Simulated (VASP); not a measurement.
# Al2As5 (Pmmm) in VASP: single point with PBE

Aim: the single point of Al2As5 with PBE.

Program: VASP 6.6.1. These are calculated values, not measurements. Logs are shortened: lines on timing, memory, paths and dates and some standing lists are left out, and cuts for length are marked.

**1. The cell of the first run**

It takes space group Pmmm (No. 47, orthorhombic). The conventional cell has a = 4.693 Å, b = 4.842 Å, c = 7.802 Å, α = 90.00°, β = 90.00°, γ = 90.00°. Al (site symmetry mmm) has 6 As at 2.42 to 2.69 Å within 3.2 Å. Al (site symmetry mmm) has 6 As at 2.35 to 2.59 Å within 3.1 Å. Within 3.7 Å of As (site symmetry mm2) lie 3 Al at 2.59 to 2.69 Å and 9 As at 2.63 to 3.62 Å. Within 3.2 Å of As (site symmetry mmm) lie 2 Al at 2.42 Å. As (site symmetry mmm) has 2 Al at 2.35 Å within 3.1 Å. As (site symmetry mmm) has 2 Al at 2.42 Å within 3.2 Å.

The cell was generated, and may not be a known phase.

**2. Single point, PBE**

INCAR

```
SYSTEM = Al2As5
PREC     = Accurate       ! precision mode
ENCUT    = 500            ! plane-wave cutoff, eV
EDIFF    = 1E-6           ! SCF threshold, eV
ISMEAR   = 0              ! smearing method
SIGMA    = 0.2            ! smearing width, eV
LREAL    = .False.        ! projectors in reciprocal space
LASPH    = .True.         ! aspherical terms in the spheres
NELM     = 120            ! most SCF steps
ALGO     = Normal         ! electronic algorithm
ISIF     = 2              ! what is computed and relaxed
LWAVE    = .False.        ! write WAVECAR
LCHARG   = .True.         ! write CHGCAR
GGA      = PE             ! functional
LELF     = .True.         ! ELF
LVHAR    = .True.       
NBANDS   = 24             ! bands
GGA_COMPAT= .False.
```

KPOINTS

```
Automatic mesh
0
Gamma
  4 4 2
  0 0 0
```

POSCAR

```
Al2As5
1.0
    4.6930454518      0.0000000000      0.0000000000
    0.0000000000      4.8416381607      0.0000000000
    0.0000000000      0.0000000000      7.8016869249
Al As
2 5
Direct
    0.5000000000      0.0000000000      0.5000000000
    0.0000000000      0.0000000000      0.0000000000
    0.0000000000      0.0000000000      0.3314960465
    0.0000000000      0.0000000000      0.6685039535
    0.5000000000      0.5000000000      0.5000000000
    0.5000000000      0.0000000000      0.0000000000
    0.0000000000      0.5000000000      0.0000000000
```

Potentials or basis: VASP PAW PBE potentials, release 64 (Al, As).

Run with:

```bash
> cat potpaw_PBE.64/Al/POTCAR potpaw_PBE.64/As/POTCAR > POTCAR
> mpirun -np 1 vasp_std > vasp.out
```

OUTCAR:

```text
SYSTEM = Al2As5
   PREC = Accurate
   ENCUT = 500
   EDIFF = 1E-6
   ISMEAR = 0
   LREAL = .False.
   LASPH = .True.
   NELM = 120
   ISIF = 2
   GGA = PE

 ion  position               nearest neighbor table
   1  0.500  0.000  0.500-   5 2.42   5 2.42   3 2.69   4 2.69   3 2.69   4 2.69
   2  0.000  0.000  0.000-   6 2.35   6 2.35   7 2.42   7 2.42   3 2.59   4 2.59
   3  0.000  0.000  0.331-   2 2.59   4 2.63   1 2.69   1 2.69
   4  0.000  0.000  0.669-   2 2.59   3 2.63   1 2.69   1 2.69
   5  0.500  0.500  0.500-   1 2.42   1 2.42
   6  0.500  0.000  0.000-   2 2.35   2 2.35
   7  0.000  0.500  0.000-   2 2.42   2 2.42

  LATTYP: Found a simple orthorhombic cell.
 ALAT       =     4.6930454518
 B/A-ratio  =     1.0316623204
 C/A-ratio  =     1.6623932167

  Lattice vectors:

 A1 = (   4.6930454518,   0.0000000000,   0.0000000000)
 A2 = (   0.0000000000,   4.8416381607,   0.0000000000)
 A3 = (   0.0000000000,   0.0000000000,   7.8016869249)

Analysis of symmetry for initial positions (statically):
=====================================================================
 Subroutine PRICEL returns:
 Original cell was already a primitive cell.

 Routine SETGRP: Setting up the symmetry group for a
 simple orthorhombic supercell.

 Subroutine GETGRP returns: Found  8 space group operations
 (whereof  8 operations were pure point group operations)
 out of a pool of  8 trial point group operations.

The static configuration has the point symmetry D_2h.

Analysis of symmetry for dynamics (positions and initial velocities):
=====================================================================
 Subroutine PRICEL returns:
 Original cell was already a primitive cell.

 Routine SETGRP: Setting up the symmetry group for a
 simple orthorhombic supercell.

 Subroutine GETGRP returns: Found  8 space group operations
 (whereof  8 operations were pure point group operations)
 out of a pool of  8 trial point group operations.

The dynamic configuration has the point symmetry D_2h.

 Subroutine INISYM returns: Found  8 space group operations
 (whereof  8 operations are pure point group operations),
 and found     1 'primitive' translations

----------------------------------------------------------------------------------------

[... 96 lines left out ...]
   LREAL  =      F    real-space projection
   EDIFFG = 0.1E-04   stopping-criterion for IOM
   NSW    =      0    number of steps for IOM
   IBRION =     -1    ionic relax: 0-MD 1-quasi-New 2-CG
   NFREE  =      0    steps in history (QN), initial steepest desc. (CG)
   ISIF   =      2    stress and relaxation
   ISYM   =      2    0-nonsym 1-usesym 2-fastsym
   POTIM  = 0.5000    time-step for ionic-motion
   TEBEG  =    0.0;   TEEND  =   0.0 temperature during run
   PSTRESS=    0.0 pullay stress
   NELECT =      31.0000    total number of electrons
   NUPDOWN=      -1.0000    fix difference up-down
   EMIN   =  10.00;   EMAX   =-10.00  energy-range for DOS
   EFERMI =   0.00;   METHOD = LEGACY
   ISMEAR =     0;   SIGMA  =   0.20  broadening in eV -4-tet -1-fermi 0-gaus
   EFERMI_NEDOS =   21; number of points for ismear=-14 and -15
   IALGO  =     38    algorithm
   IMIX   =      4    mixing-type and parameters
     AMIX     =   0.40;   BMIX     =  1.00
     AMIX_MAG =   1.60;   BMIX_MAG =  1.00
  volume/ion in A,a.u.               =      25.32       170.90
  Fermi-wavevector in a.u.,A,eV,Ry     =   0.915483  1.730012 11.403162  0.838109
  Thomas-Fermi vector in A             =   2.040229
   LORBIT       =      0    0 simple, 1 ext, 2 COOP (PROOUT), +10 PAW based schemes
   GGA     = PE    functional components
   LHFCALC =     F    Hartree Fock is set to
   AEXX    =    0.0000 exact exchange contribution
   IVDW    =     0    specifies the selected vdW correction
   LEPSILON=     F    determine dielectric tensor
   LRPA    =     F    only Hartree local field effects (RPA)
 non-spin polarized calculation
 Gauss-broadening in eV      SIGMA  =   0.20
  energy-cutoff  :      500.00
  volume of cell :      177.27
 maximum number of plane-waves:      4545
 NGX is ok and might be reduce to    36

 number of electron      31.0000000 magnetization

 Free energy of the ion-electron system (eV)
  ---------------------------------------------------
  ext. energy  EPLUGINS =         0.00000000
  ---------------------------------------------------
  free energy    TOTEN  =       -26.79395231 eV

  energy without entropy =      -26.67412044  energy(sigma->0) =      -26.73403637

 E-fermi :   3.1550     XC(G=0):  -8.8947

 val. band max:        3.1444888231   @ k =   0.2500   0.0000   0.0000
 cond. band min:       3.1769653064   @ k =   0.0000   0.5000   0.5000
 fundamental gap:      0.0324764833
 Fermi energy:         3.1549966622

 k-point     1 :       0.0000    0.0000    0.0000
  band No.  band energies     occupation
      1      -9.5820      2.00000
      2      -8.4206      2.00000
      3      -6.6312      2.00000
      4      -6.5055      2.00000
      5      -6.0340      2.00000
      6      -1.3462      2.00000
[... 475 lines left out ...]
     23       8.1356      0.00000
     24       8.3299      0.00000

------------------------ aborting loop because EDIFF is reached ----------------------------------------

  FORCE on cell =-STRESS in cart. coord.  units (eV):
  Direction    XX          YY          ZZ          XY          YZ          ZX
  --------------------------------------------------------------------------------------
  -------------------------------------------------------------------------------------
  Total        0.3110847     -0.2727539      0.7695474     -0.0000000      0.0000000      0.0000000
  in kB        2.8116003     -2.4651651      6.9552116     -0.0000000      0.0000000      0.0000000
  external PRESSURE =       2.4338823 kB  Pullay stress =       0.0000000 kB

 VOLUME and BASIS-vectors are now :
 -----------------------------------------------------------------------------
  energy-cutoff  :      500.00
  volume of cell :      177.27
      direct lattice vectors                 reciprocal lattice vectors
     4.693045452  0.000000000  0.000000000     0.213081252  0.000000000  0.000000000
     0.000000000  4.841638161  0.000000000     0.000000000  0.206541664  0.000000000
     0.000000000  0.000000000  7.801686925     0.000000000  0.000000000  0.128177407

 POSITION                                       TOTAL-FORCE (eV/Angst)
 -----------------------------------------------------------------------------------
      2.34652      0.00000      3.90084        -0.000000      0.000000      0.000000
      0.00000      0.00000      0.00000        -0.000000      0.000000      0.000000
      0.00000      0.00000      2.58623         0.000000      0.000000     -0.064391
      0.00000      0.00000      5.21546        -0.000000     -0.000000      0.064391
      2.34652      2.42082      3.90084        -0.000000      0.000000      0.000000
      2.34652      0.00000      0.00000        -0.000000      0.000000      0.000000
      0.00000      2.42082      0.00000        -0.000000      0.000000      0.000000
 -----------------------------------------------------------------------------------
    total drift:                                0.000000      0.000000     -0.000000

  FREE ENERGIE OF THE ION-ELECTRON SYSTEM (eV)
  ---------------------------------------------------
  free  energy   TOTEN  =       -26.7939523054 eV

  energy  without entropy=      -26.6741204421  energy(sigma->0) =      -26.73403637
```

OSZICAR:

```text
N       E                     dE             d eps       ncg     rms          rms(c)
DAV:   1     0.107909090448E+03    0.10791E+03   -0.10860E+04   864   0.980E+02
DAV:   2    -0.179349998117E+02   -0.12584E+03   -0.11890E+03  1136   0.154E+02
DAV:   3    -0.270122670657E+02   -0.90773E+01   -0.88724E+01  1072   0.424E+01
DAV:   4    -0.271648921362E+02   -0.15263E+00   -0.15211E+00  1064   0.635E+00
DAV:   5    -0.271679872273E+02   -0.30951E-02   -0.30947E-02  1208   0.941E-01    0.488E+00
DAV:   6    -0.268873072704E+02    0.28068E+00   -0.28761E-01  1024   0.225E+00    0.277E+00
DAV:   7    -0.268121709017E+02    0.75136E-01   -0.18385E-01  1000   0.189E+00    0.112E+00
DAV:   8    -0.267944238343E+02    0.17747E-01   -0.49902E-02  1064   0.111E+00    0.274E-01
DAV:   9    -0.267939354467E+02    0.48839E-03   -0.95614E-03  1000   0.446E-01    0.177E-01
DAV:  10    -0.267938246570E+02    0.11079E-03   -0.17316E-03  1080   0.177E-01    0.946E-02
DAV:  11    -0.267939207324E+02   -0.96075E-04   -0.19469E-04  1104   0.675E-02    0.431E-02
DAV:  12    -0.267939467821E+02   -0.26050E-04   -0.51889E-05  1064   0.370E-02    0.123E-02
DAV:  13    -0.267939495894E+02   -0.28073E-05   -0.78352E-06  1088   0.138E-02    0.678E-03
DAV:  14    -0.267939521501E+02   -0.25607E-05   -0.53564E-06  1008   0.101E-02    0.220E-03
DAV:  15    -0.267939523054E+02   -0.15525E-06   -0.25314E-07   656   0.251E-03
   1 F= -.26793952E+02 E0= -.26734036E+02  d E =-.119832E+00
```

Wall time 54 s (1 thread of Intel Xeon (Emerald Rapids), shared host); peak memory 0.28 GiB.

What came out:

| Item | Value |
| --- | --- |
| Free energy | -26.7940 eV |
| Pressure | 0.2 GPa |
| Largest force | 0.064 eV/Å |
| Band gap on the k mesh | zero (an odd number of electrons rules out a gap without spin polarisation) |

Forces on the atoms (eV/Å):
```
Al   0.000  0.000  0.000
Al   0.000  0.000  0.000
As   0.000  0.000 -0.064
As   0.000  0.000  0.064
As   0.000  0.000  0.000
As   0.000  0.000  0.000
As   0.000  0.000  0.000
```

Levels at points of the mesh, in eV from the Fermi level:
```csv
k point,band 13,band 14,band 15,band 16,band 17,band 18,band 19,band 20
"(0.00, 0.00, 0.00)",-0.73,-0.30,-0.15,0.15,0.31,0.81,1.02,1.23
"(0.50, 0.00, 0.00)",-1.09,-0.90,-0.70,-0.57,-0.18,0.15,1.32,1.45
"(0.00, 0.50, 0.00)",-1.48,-0.90,-0.61,-0.59,-0.40,-0.08,0.55,2.17
"(0.50, 0.50, 0.00)",-0.84,-0.34,0.11,0.45,0.64,1.63,1.65,2.80
"(0.00, 0.00, 0.50)",-0.13,-0.11,-0.04,0.06,0.57,0.94,1.03,1.09
"(0.50, 0.00, 0.50)",-1.01,-1.01,-0.94,-0.65,0.60,0.89,1.06,1.90
"(0.00, 0.50, 0.50)",-0.75,-0.58,-0.45,0.02,0.25,0.41,1.34,1.41
"(0.50, 0.50, 0.50)",-0.70,-0.58,-0.25,0.45,0.87,2.18,2.19,2.80
```

Caveat: the k points lie up to 0.40 Å⁻¹ apart, too coarse for converged energies and pressures of a metal; an odd number of electrons without spin polarisation forces a metal; a magnetic or distorted state may lie lower.

The gap in the log of VASP goes by the Fermi energy; the results here count the filled bands.